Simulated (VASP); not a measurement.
# SnO2 (C222_1) in VASP: a series of runs, part 2 of 2

VASP 6.6.1. The steps go on from the part before.

### 3 Single point, PBE+D3(BJ) (atoms displaced along a vibrational mode, the cell strained)

The input, INCAR:

```
  PREC = Accurate
  ENCUT = 520
  EDIFF = 1E-6
  ISMEAR = 0
  SIGMA = 0.05
  LREAL = F
  LASPH = T
  NELM = 100
  ALGO = Normal
  ISIF = 2
  LWAVE = F
  LCHARG = F
  GGA = PE
  IVDW = 12
  NBANDS = 35
```

The input, KPOINTS:

```
regular mesh
0
Gamma
  12 12 4
```

The input, POSCAR:

```
SnO2
1.0
    3.2649193715      0.0000000000      0.0000000000
   -1.6324596857      2.8275031170      0.0000000000
    0.0000000000      0.0000000000     10.5092995661
Sn O
2 4
Direct
   -0.0649822401      0.0000000000      0.5000000000
    0.0649822401      0.0000000000      0.0000000000
    0.6008675808      0.3333333333      0.4018520904
    0.7324657525      0.3333333333      0.0981479096
    0.2675342475      0.6666666667      0.5981479096
    0.3991324192      0.6666666667      0.9018520904
```

Potentials or basis: VASP PAW PBE potentials, release 64 (Sn_d, O).

Command:

```bash
$ cat potpaw_PBE.64/Sn_d/POTCAR potpaw_PBE.64/O/POTCAR > POTCAR
$ mpirun -np 1 vasp_std > vasp.out
```

OUTCAR:

```text
PREC = Accurate
   ENCUT = 520
   EDIFF = 1E-6
   ISMEAR = 0
   LREAL = F
   LASPH = T
   NELM = 100
   ISIF = 2
   GGA = PE
   IVDW = 12
 IVDW          = 12

 ion  position               nearest neighbor table
   1  0.935  0.000  0.500-   5 2.15   3 2.15   5 2.15   3 2.15   3 2.15   5 2.15
   2  0.065  0.000  0.000-   4 2.15   6 2.15   4 2.15   6 2.15   6 2.15   4 2.15
   3  0.601  0.333  0.402-   1 2.15   1 2.15   1 2.15
   4  0.732  0.333  0.098-   2 2.15   2 2.15   2 2.15
   5  0.268  0.667  0.598-   1 2.15   1 2.15   1 2.15
   6  0.399  0.667  0.902-   2 2.15   2 2.15   2 2.15

  LATTYP: Found a hexagonal cell.
 ALAT       =     3.2649193715
 C/A-ratio  =     3.2188542412

  Lattice vectors:

 A1 = (   3.2649193715,   0.0000000000,   0.0000000000)
 A2 = (  -1.6324596857,   2.8275031170,   0.0000000000)
 A3 = (   0.0000000000,   0.0000000000,  10.5092995661)

Analysis of symmetry for initial positions (statically):
=====================================================================
 Subroutine PRICEL returns:
 Original cell was already a primitive cell.

 Routine SETGRP: Setting up the symmetry group for a
 hexagonal supercell.

 Subroutine GETGRP returns: Found  4 space group operations
 (whereof  2 operations were pure point group operations)
 out of a pool of 24 trial point group operations.

The static configuration has the point symmetry C_2 .
 The point group associated with its full space group is D_2 .

Analysis of symmetry for dynamics (positions and initial velocities):
=====================================================================
 Subroutine PRICEL returns:
 Original cell was already a primitive cell.

 Routine SETGRP: Setting up the symmetry group for a
 hexagonal supercell.

 Subroutine GETGRP returns: Found  4 space group operations
 (whereof  2 operations were pure point group operations)
 out of a pool of 24 trial point group operations.

The dynamic configuration has the point symmetry C_2 .
 The point group associated with its full space group is D_2 .

 Subroutine INISYM returns: Found  4 space group operations
 (whereof  2 operations are pure point group operations),
[... 128 lines left out ...]
   LORBIT       =      0    0 simple, 1 ext, 2 COOP (PROOUT), +10 PAW based schemes
   GGA     = PE    functional components
   LHFCALC =     F    Hartree Fock is set to
   AEXX    =    0.0000 exact exchange contribution
   IVDW    =    12    specifies the selected vdW correction
   LEPSILON=     F    determine dielectric tensor
   LRPA    =     F    only Hartree local field effects (RPA)
 non-spin polarized calculation
 Gauss-broadening in eV      SIGMA  =   0.05
  energy-cutoff  :      520.00
  volume of cell :       97.02
 maximum number of plane-waves:      2646
   NGX = 13   NGY = 13   NGZ = 39

 number of electron      52.0000004 magnetization

 Free energy of the ion-electron system (eV)
  ---------------------------------------------------
  ext. energy  EPLUGINS =         0.00000000
  ---------------------------------------------------
  free energy    TOTEN  =       -36.29214100 eV

  energy without entropy =      -36.29214100  energy(sigma->0) =      -36.29214100

 E-fermi :   2.4913     XC(G=0):  -9.2963

 val. band max:        2.2490322002   @ k =  -0.1667   0.4167   0.0000
 cond. band min:       4.0403906619   @ k =   0.0000   0.0000   0.0000
 fundamental gap:      1.7913584617
 Fermi energy:         2.4913341284

 k-point     1 :       0.0000    0.0000    0.0000
  band No.  band energies     occupation
      1     -17.8400      2.00000
      2     -17.8394      2.00000
      3     -17.6658      2.00000
      4     -17.6657      2.00000
      5     -17.6657      2.00000
      6     -17.6657      2.00000
[... 901 lines left out ...]
     34      13.7119      0.00000
     35      13.7925      0.00000

 [... further k-points ...]

------------------------ aborting loop because EDIFF is reached ----------------------------------------

 Edisp (eV)   -0.93686

 E8    (eV) :    -0.3665

  FORCE on cell =-STRESS in cart. coord.  units (eV):
  Direction    XX          YY          ZZ          XY          YZ          ZX
  --------------------------------------------------------------------------------------
  -------------------------------------------------------------------------------------
  Total      -3.94669    -3.97847    -2.16970    -0.00000     0.00000     0.00000
  in kB     -65.17705   -65.70183   -35.83123    -0.00000     0.00000     0.00000
  external pressure =      -55.57 kB  Pullay stress =        0.00 kB

 VOLUME and BASIS-vectors are now :
 -----------------------------------------------------------------------------
  energy-cutoff  :      520.00
  volume of cell :       97.02
      direct lattice vectors                 reciprocal lattice vectors
     3.264919372  0.000000000  0.000000000     0.306286277  0.176834465  0.000000000
    -1.632459686  2.827503117  0.000000000     0.000000000  0.353668929  0.000000000
     0.000000000  0.000000000 10.509299566     0.000000000  0.000000000  0.095153820

 POSITION                                       TOTAL-FORCE (eV/Angst)
 -----------------------------------------------------------------------------------
      3.05276      0.00000      5.25465        -0.033233     -0.000000      0.000000
      0.21216      0.00000      0.00000         0.033233     -0.000000      0.000000
      1.41763      0.94250      4.22318        -0.003184     -0.001285      0.440440
      1.84729      0.94250      1.03147         0.003184     -0.001285     -0.440440
     -0.21483      1.88500      6.28612        -0.003184      0.001285     -0.440440
      0.21483      1.88500      9.47783         0.003184      0.001285      0.440440
 -----------------------------------------------------------------------------------
    total drift:                               -0.000000      0.000000      0.000000

  FREE ENERGIE OF THE ION-ELECTRON SYSTEM (eV)
  ---------------------------------------------------
  free  energy   TOTEN  =       -37.2290019426 eV

  energy  without entropy=      -37.2290019426  energy(sigma->0) =      -37.22900194
```

OSZICAR:

```text
N       E                     dE             d eps       ncg     rms          rms(c)
DAV:   1     0.639429593545E+03    0.63943E+03   -0.25149E+04  9818   0.214E+03
DAV:   2     0.639841846448E+02   -0.57545E+03   -0.54165E+03  9934   0.587E+02
DAV:   3    -0.364976981648E+02   -0.10048E+03   -0.98633E+02  9915   0.208E+02
DAV:   4    -0.420058188397E+02   -0.55081E+01   -0.54655E+01 11299   0.540E+01
DAV:   5    -0.421528658670E+02   -0.14705E+00   -0.14683E+00 10941   0.920E+00    0.148E+01
DAV:   6    -0.362565477186E+02    0.58963E+01   -0.17763E+01 14199   0.653E+01    0.610E+00
DAV:   7    -0.363311015114E+02   -0.74554E-01   -0.21770E+00  9732   0.863E+00    0.314E+00
DAV:   8    -0.362971679231E+02    0.33934E-01   -0.20217E-01 13744   0.361E+00    0.959E-01
DAV:   9    -0.362904781486E+02    0.66898E-02   -0.33174E-02 13844   0.248E+00    0.146E-01
DAV:  10    -0.362920860439E+02   -0.16079E-02   -0.64117E-03 11674   0.838E-01    0.837E-02
DAV:  11    -0.362921277335E+02   -0.41690E-04   -0.83059E-04 14479   0.329E-01    0.288E-02
DAV:  12    -0.362921423000E+02   -0.14567E-04   -0.70999E-05 11172   0.686E-02    0.156E-02
DAV:  13    -0.362921410720E+02    0.12280E-05   -0.10480E-05 12828   0.230E-02    0.262E-03
DAV:  14    -0.362921410000E+02    0.72091E-07   -0.54392E-07  6868   0.820E-03
   1 F= -.37229002E+02 E0= -.37229002E+02  d E =-.288004E-13
```

stdout:

```text
POSCAR found type information on POSCAR SnO
 POSCAR found :  2 types and       6 ions
 scaLAPACK will be used
 LDA part: xc-table for (Slater+PW92), standard interpolation
 POSCAR, INCAR and KPOINTS ok, starting setup
 FFT: planning ... GRIDC
 FFT: planning ... GRID_SOFT
 FFT: planning ... GRID
 WAVECAR not read
 entering main loop
```

Wall time 5.6 min (1 thread of Intel Xeon 6975P-C, shared host); peak memory 0.45 GiB.

What came out:

```
Free energy                : -37.2290 eV
Pressure                   : -5.6 GPa
Largest force              : 0.440 eV/Å
Band gap on the k mesh     : 1.79 eV (least direct gap 2.09 eV)
Dispersion energy per atom : -0.156 eV
```

Forces in eV/Å, atoms in the order of the input:
```
Sn  -0.033  0.000  0.000
Sn   0.033  0.000  0.000
O   -0.003 -0.001  0.440
O    0.003 -0.001 -0.440
O   -0.003  0.001 -0.440
O    0.003  0.001  0.440
```

Stress tensor (GPa, compression positive):
```
-6.52  0.00  0.00
 0.00 -6.57  0.00
 0.00  0.00 -3.58
```

Caveat: the cell differs from its parent crystal (atoms displaced along a vibrational mode, the cell strained); the cell stands under tension; spin-orbit coupling is left out, which moves the levels of the heavy elements.

### 4 Single point, PBE+D3(BJ) (atoms displaced along a vibrational mode, the cell strained)

The input, INCAR:

```
SYSTEM = SnO2
  PREC = Accurate
  ENCUT = 520
  EDIFF = 1E-6
  ISMEAR = 0
  SIGMA = 0.05
  LREAL = .False.
  LASPH = .True.
  NELM = 60
  ALGO = Normal
  ISIF = 2
  LWAVE = .False.
  LCHARG = .False.
  GGA = PE
  IVDW = 12
  NBANDS = 35
```

The input, KPOINTS:

```
regular mesh
0
Gamma
  12 12 4
  0 0 0
```

The input, POSCAR:

```
SnO2
1.0
    3.1310085445      0.0000000000      0.0000000000
   -1.5655042722      2.7115329390      0.0000000000
    0.0000000000      0.0000000000     10.0782601327
Sn O
2 4
Direct
   -0.1299952337      0.0000000000      0.5000000000
    0.1299952337      0.0000000000      0.0000000000
    0.5350373549      0.3333333333      0.4018520904
    0.7982959785      0.3333333333      0.0981479096
    0.2017040215      0.6666666667      0.5981479096
    0.4649626451      0.6666666667      0.9018520904
```

Command:

```bash
$ cat potpaw_PBE.64/Sn_d/POTCAR potpaw_PBE.64/O/POTCAR > POTCAR
$ mpirun -np 1 vasp_std > vasp.out
```

It took 5.2 min on 1 thread of AMD EPYC 7R32 (Zen 2), shared host; peak memory 0.39 GiB.

The run converged. Its results:

```yaml
Free_energy: -37.0543 eV
Pressure: 12.9 GPa
Largest_force: 1.050 eV/Å
Band_gap_on_the_k_mesh: 2.64 eV (least direct gap 3.08 eV)
Dispersion_energy_per_atom: -0.178 eV
```

Forces in eV/Å, atoms in the order of the input:
```
Sn  -0.108  0.000  0.000
Sn   0.108  0.000  0.000
O    0.016 -0.005 -1.049
O   -0.016 -0.005  1.049
O    0.016  0.005  1.049
O   -0.016  0.005 -1.049
```

Stress tensor (GPa, compression positive):
```
16.13  0.00  0.00
 0.00 15.87  0.00
 0.00  0.00  6.83
```

Levels at points of the mesh, in eV from the valence-band top:
```tsv
k point	band 22	band 23	band 24	band 25	band 26	band 27	band 28	band 29	band 30	band 31
(0.00, 0.00, 0.00)	-0.86	-0.84	-0.84	-0.83	-0.44	2.64	3.62	5.96	6.29	11.04
(0.50, 0.00, 0.00)	-1.30	-0.53	-0.50	-0.48	-0.10	5.98	6.12	7.49	8.04	10.64
(0.00, 0.50, 0.00)	-1.25	-0.58	-0.50	-0.50	-0.04	5.97	6.15	7.41	8.19	10.48
(0.00, 0.00, 0.50)	-0.90	-0.84	-0.84	-0.84	-0.84	3.14	3.14	6.14	6.14	11.11
(0.50, 0.00, 0.50)	-1.47	-0.51	-0.51	-0.29	-0.29	6.06	6.06	7.74	7.74	10.88
(0.00, 0.50, 0.50)	-1.48	-0.51	-0.51	-0.27	-0.27	6.06	6.06	7.78	7.78	10.66
```

Caveat: the cell differs from its parent crystal (atoms displaced along a vibrational mode, the cell strained); the stress differs along the axes, from 7 to 16 GPa; spin-orbit coupling is left out, which moves the levels of the heavy elements; forces of over 1 eV/Å act on the atoms, so gaps and moduli don't describe the material at rest. A k mesh can miss the band edges.

### 5 Single point, PBE+D3(BJ) (atoms displaced along a vibrational mode, the cell strained)

The input, INCAR:

```
  ALGO = Normal
  EDIFF = 1E-6
  ENCUT = 520
  GGA = PE
  ISIF = 2
  ISMEAR = 0
  IVDW = 12
  LASPH = T
  LCHARG = F
  LREAL = F
  LWAVE = F
  NBANDS = 35
  NELM = 80
  PREC = Accurate
  SIGMA = 0.05
```

The input, KPOINTS:

```
k-points
0
Gamma
  12 12 4
```

The input, POSCAR:

```
SnO2
1.0
    3.1576622583      0.0000000000      0.0000000000
   -1.5788311291      2.7346157322      0.0000000000
    0.0000000000      0.0000000000     10.1640545523
Sn O
2 4
Direct
   -0.0649822401      0.0000000000      0.5000000000
    0.0649822401      0.0000000000      0.0000000000
    0.6008675808      0.3333333333      0.4018520904
    0.7324657525      0.3333333333      0.0981479096
    0.2675342475      0.6666666667      0.5981479096
    0.3991324192      0.6666666667      0.9018520904
```

Command:

```bash
$ cat potpaw_PBE.64/Sn_d/POTCAR potpaw_PBE.64/O/POTCAR > POTCAR
$ mpirun -np 1 vasp_std > vasp.out
```

Run time: 5.2 min. Hardware: 1 thread of AMD EPYC 7R32 (Zen 2), shared host; peak memory 0.39 GiB.

Results (log left out):

- Free energy: -37.1751 eV
- Pressure: 8.4 GPa
- Largest force: 0.677 eV/Å
- Band gap on the k mesh: 2.40 eV (least direct gap 2.84 eV)
- Dispersion energy per atom: -0.174 eV

Forces in eV/Å, atoms in the order of the input:
```
Sn  -0.050  0.000  0.000
Sn   0.050  0.000  0.000
O   -0.001 -0.001 -0.677
O    0.001 -0.001  0.677
O   -0.001  0.001  0.677
O    0.001  0.001 -0.677
```

Stress tensor (GPa, compression positive):
```
10.28  0.00  0.00
 0.00 10.21  0.00
 0.00  0.00  4.69
```

Levels at points of the mesh, in eV from the valence-band top:
| k point | band 22 | band 23 | band 24 | band 25 | band 26 | band 27 | band 28 | band 29 | band 30 | band 31 |
| --- | --- | --- | --- | --- | --- | --- | --- | --- | --- | --- |
| (0.00, 0.00, 0.00) | -0.93 | -0.92 | -0.89 | -0.89 | -0.44 | 2.40 | 3.35 | 5.70 | 6.12 | 10.93 |
| (0.50, 0.00, 0.00) | -1.25 | -0.61 | -0.60 | -0.54 | -0.08 | 5.65 | 5.84 | 7.20 | 7.94 | 10.30 |
| (0.00, 0.50, 0.00) | -1.24 | -0.63 | -0.59 | -0.55 | -0.07 | 5.65 | 5.84 | 7.19 | 7.98 | 10.26 |
| (0.00, 0.00, 0.50) | -0.91 | -0.91 | -0.91 | -0.89 | -0.89 | 2.89 | 2.89 | 5.93 | 5.93 | 10.95 |
| (0.50, 0.00, 0.50) | -1.50 | -0.57 | -0.57 | -0.31 | -0.31 | 5.74 | 5.74 | 7.55 | 7.55 | 10.51 |
| (0.00, 0.50, 0.50) | -1.50 | -0.57 | -0.57 | -0.31 | -0.31 | 5.74 | 5.74 | 7.56 | 7.56 | 10.45 |

Caveat: the cell differs from its parent crystal (atoms displaced along a vibrational mode, the cell strained); the stress differs along the axes, from 5 to 10 GPa; spin-orbit coupling is left out, which moves the levels of the heavy elements. A k mesh can miss the band edges.

### 6 The runs side by side

```tsv
cell	gap on the mesh (eV)	pressure (GPa)	largest force (eV/Å)
a = 3.238, b = 3.238, c = 10.422 Å, angles 90.0, 90.0, 120.0°, 6 atoms, atomic positions A	1.98	-2.8	0.18
a = 3.265, b = 3.265, c = 10.509 Å, angles 90.0, 90.0, 120.0°, 6 atoms, atomic positions B	1.79	-5.6	0.44
a = 3.131, b = 3.131, c = 10.078 Å, angles 90.0, 90.0, 120.0°, 6 atoms, atomic positions A	2.64	12.9	1.05
a = 3.158, b = 3.158, c = 10.164 Å, angles 90.0, 90.0, 120.0°, 6 atoms, atomic positions B	2.40	8.4	0.68
```

Alike in all rows: task single point; level PBE+D3(BJ); potentials or basis VASP PAW PBE potentials, release 64 (Sn_d, O); no spin polarisation; k mesh 12 × 12 × 4; cutoff (eV) 520; smearing gaussian 0.05 eV.

Caveats: spin-orbit coupling is left out, which moves the levels of the heavy elements; the cell stands under tension (at least some runs); the stress differs along the axes, from 7 to 16 GPa (at least some runs); forces of over 1 eV/Å act on the atoms, so gaps and moduli don't describe the material at rest (at least some runs); the stress differs along the axes, from 5 to 10 GPa (at least some runs).

Total energies depend on the potentials used, so only differences within one code and one set of settings carry meaning.
